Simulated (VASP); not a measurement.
Rb2Cd, 6 atoms in the cell. Symmetry: Fd-3m, No. 227, cubic system. Conventional cell: a = 12.100 Å, b = 12.100 Å, c = 12.100 Å, α = 90.00°, β = 90.00°, γ = 90.00°. Rb (site symmetry -3m) has 6 Rb at 4.28 Å and 6 Cd at 5.02 Å within 5.6 Å. 

* Program: VASP 6.6.1
* Task: relaxation of cell and atoms
* Functional: PBE
* Potentials or basis: VASP PAW PBE potentials, release 64 (Rb_sv, Cd)
* Cutoff: 600 eV
* k mesh: 6 × 6 × 6
* Occupations: gaussian, width 0.1 eV
* Spin: no spin polarisation
* Dipole correction: no
* Further INCAR settings: ALGO = Fast; EDIFF = 1e-07; IBRION = 2; EDIFFG = -0.01; NSW = 100; ISIF = 3

Potentials or basis: VASP PAW PBE potentials, release 64 (Rb_sv, Cd).

The run is started by

```console
$ cat potpaw_PBE.64/Rb_sv/POTCAR potpaw_PBE.64/Cd/POTCAR > POTCAR
$ mpirun -np 1 vasp_std > vasp.out
```

Hardware: 1 thread of Oxide Virtual Turin-like Processor, on a shared host.

**Question.** How long does it take, and how much memory?

**Answer.** It took 9 min on 1 thread of Oxide Virtual Turin-like Processor, with other jobs on the host, peak memory 0.83 GiB. Counts: scf iterations 19, k points 16, ion steps 1.
